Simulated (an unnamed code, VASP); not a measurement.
One calculation of P, two programs

```
CELL_PARAMETERS angstrom
4.14472 0.00000 0.00000
0.00000 4.14472 0.00000
0.00000 0.00000 4.24666
ATOMIC_POSITIONS crystal
P 0.00000 0.00000 0.00000
```

Change from the starting cell: strain -0.030 along x and y, -0.030 along z, atoms carried along.

Alike in both runs: task single point; functional PBEsol; dispersion D3(BJ); k mesh 12 × 12 × 12; occupations gaussian, width 0.15 eV; no spin polarisation.

```csv
,VASP,unnamed code
version,VASP 6.6.1,unnamed code
potentials or method,"VASP PAW PBE potentials, release 64 (P)","scalar-relativistic, plane waves, PAW"
plane-wave cutoff (eV),520,420
valence electrons in the cell,5,5
```

```csv
,VASP,unnamed code,unnamed code less VASP
gap on the k mesh at the Fermi level (eV),none,none,-
pressure (GPa),-4.9,-4.9,+0.01
"traceless stress, the component that is largest in VASP (GPa)",0.31,0.31,0.000
```

VASP's potentials were made for PBE, not for PBEsol. A gap of «none» marks a metal or a gap that the smearing closes.

Run times:

- unnamed code: 4.8 s of wall time on 1 thread of an Arm Neoverse V2, started by `dft run input.yaml --threads 1 --pin off --max-ram 2560MiB --backend cpu --events-out ev --progress --plain --runs-dir out`.

Each run was timed once on a shared host, so it is rough. A run may also have computed things that aren't shown. The unnamed code was a development build.
